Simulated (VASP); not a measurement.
SnSe: single point with LDA

System: SnSe, a slab with vacuum.

```
Sn Se
1.0
     4.28533    0.00000    0.00000
     0.00000    4.28533    0.00000
     0.00000    0.00000   10.99069
Sn Se
2 2
Direct
  0.50000 0.00000 0.37223
  0.00000 0.50000 0.62777
  0.50000 0.00000 0.61604
  0.00000 0.50000 0.38396
```

| Property | Result |
| --- | --- |
| Program | VASP 6.6.1 |
| Task | single point |
| Functional | LDA |
| Potentials or basis | VASP PAW LDA potentials, release 64 (Sn_d, Se) |
| Cutoff | 500 eV |
| k mesh | 5 × 5 × 2 |
| Occupations | gaussian, width 0.01 eV |
| Spin | no spin polarisation |

- Largest force: 0.204 eV/Å
- Band gap on the k mesh: 0.82 eV

Forces on the atoms (eV/Å):
```
Sn   0.000  0.000  0.204
Sn   0.000  0.000 -0.204
Se   0.000  0.000 -0.044
Se   0.000  0.000  0.044
```

Levels at points of the mesh, in eV from the valence-band top:
```tsv
k point	band 16	band 17	band 18	band 19	band 20	band 21	band 22	band 23	band 24	band 25
(0.00, 0.00, 0.00)	-3.19	-3.19	-1.86	-1.86	-0.45	1.39	3.57	3.58	4.14	4.14
(0.00, 0.00, 0.50)	-3.19	-3.19	-1.86	-1.86	-0.45	1.25	3.57	4.14	4.14	4.47
```

Run time: 50 s on 1 thread of Intel Xeon 8481C, on a shared host, peak memory 0.24 GiB.

Caveat: there is no dipole correction, which matters where the two faces differ; spin-orbit coupling is left out, which moves the levels of the heavy elements.
